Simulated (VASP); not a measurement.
Runs of VASP 6.6.1 on Mn. The structure is that of space group Fd-3m (No. 227), or close to it. The cells are those of the table. This isn't the form of Mn at room conditions, which is a 58-atom cubic cell.

| cell | gap on the mesh (eV) | pressure (GPa) |
| --- | --- | --- |
| a = 3.356 Å, angles 60.0°, 2 atoms | none | 25.5 |
| a = 3.548 Å, angles 60.0°, 2 atoms | none | -4.8 |
| a = 3.406 Å, angles 60.0°, 2 atoms | none | (b) |
| a = 3.502 Å, angles 60.0°, 2 atoms | none | (a) |
| a = 3.593 Å, angles 60.0°, 2 atoms | none | -9.2 |
| a = 3.454 Å, angles 60.0°, 2 atoms | none | 7.1 |
| a = 3.637 Å, angles 60.0°, 2 atoms | none | -12.6 |

Alike in all rows: task single point; level PBE; potentials or basis VASP PAW PBE potentials, release 64 (Mn_pv); no spin polarisation; k mesh 18 × 18 × 18; cutoff (eV) 520; smearing fermi-dirac 0.1 eV.

Problem. Estimate the missing entries.

Solution. (a) 0.5; (b) 15.3.

Caveats: the run has no spin polarisation; the cell stands under pressure (at least some runs); the cell stands under tension (at least some runs); atoms lie so close that the PAW spheres overlap strongly, which falsifies energies and pressures (at least some runs).

A gap of «none» marks levels without a gap at the run's occupations.

Time and hardware: 7 timed runs behind this (PBE single point; inputs of 2 atoms) needed 60 to 91 s of wall time each (median 72 s), on one MPI rank of Intel Xeon Platinum 8488C (Sapphire Rapids). Launch command: `mpirun -np 1 vasp_std > vasp.out`. The hosts were shared, so the times are rough.
